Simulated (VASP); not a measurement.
A run of VASP 6.6.1:

INCAR

```
SYSTEM = CSO
PREC     = Accurate       ! precision mode
ENCUT    = 1000           ! plane-wave cutoff, eV
EDIFF    = 1E-6           ! SCF threshold, eV
ISMEAR   = -1             ! smearing method
SIGMA    = 0.02           ! smearing width, eV
LREAL    = Auto         
LASPH    = .TRUE.         ! aspherical terms in the spheres
NELM     = 120            ! most SCF steps
ALGO     = Normal         ! electronic algorithm
ISIF     = 2              ! what is computed and relaxed
LWAVE    = .FALSE.        ! write WAVECAR
LCHARG   = .FALSE.        ! write CHGCAR
GGA      = CA             ! functional
NBANDS   = 101            ! bands
GGA_COMPAT= .FALSE.
```

Contents of KPOINTS:

```
regular mesh
0
G
  1 1 1
  0 0 0
```

Contents of POSCAR:

```
CSO
1.0
    9.0734730000      0.0000000000      0.0000000000
    0.0000000000      9.0734730000      0.0000000000
    0.0000000000      0.0000000000      9.0734730000
O C S
10 10 10
Direct
    0.4021607831      0.8923790989      0.9180951361
    0.0737529846      0.4429248287      0.0772118773
    0.6056456471      0.3596236485      0.8737834177
    0.8774021011      0.8566606388      0.2128256069
    0.2853806390      0.2277557247      0.9000982564
    0.3746634973      0.3318173269      0.2337509829
    0.9532129172      0.8954433897      0.7870130184
    1.1099732596      0.5555243503      0.7715537880
    0.3856476112      0.9569552811      0.3506820902
    0.8123446455      0.1280568388      0.4026937470
    0.4089030637      0.8244684057      0.8100395677
    0.1423331948      0.5470690426      0.1055729153
    0.6123915354      0.2535809839      0.8022839882
    0.8819666438      0.7657105671      0.3025959247
    0.2130253673      0.1596169595      0.9807098574
    0.4466093469      0.3771536477      0.3291270207
    0.8736185810      0.8016317827      0.8218017350
    1.0401042528      0.4600662343      0.7232937513
    0.2757885727      0.9755761490      0.4136523734
    0.7873209561      0.1815898065      0.2889450139
    0.4193484677      0.7329864199      0.6652605024
    0.2326933087      0.6884388251      0.1417707694
    0.6254774377      0.1132323993      0.7050231815
    0.8873948045      0.6418200959      0.4213065031
    0.1144832090      0.0670430731      1.0861775794
    0.5426188287      0.4386927987      0.4574896330
    0.7655403580      0.6756916407      0.8655981277
    0.9458276102      0.3324386021      0.6574838073
    0.1287769244      0.9995719374      0.4984418517
    0.7534672508      0.2544741024      0.1376692758
```

Potentials or basis: VASP PAW LDA potentials, release 64 (O_h, C_h, S).

The run is started by

```console
$ cat potpaw_LDA.64/O_h/POTCAR potpaw_LDA.64/C_h/POTCAR potpaw_LDA.64/S/POTCAR > POTCAR
$ mpirun -np 1 vasp_gam > vasp.out
```

Hardware: 1 thread of Intel(R) Xeon(R) 6975P-C (Granite Rapids), on a shared host.

Question: How long does it take, and how much memory?

Answer: Wall time 3.8 min on 1 thread of Intel(R) Xeon(R) 6975P-C (Granite Rapids), on a shared host, peak memory 1 GiB. Counts: scf iterations 19, k points 1.
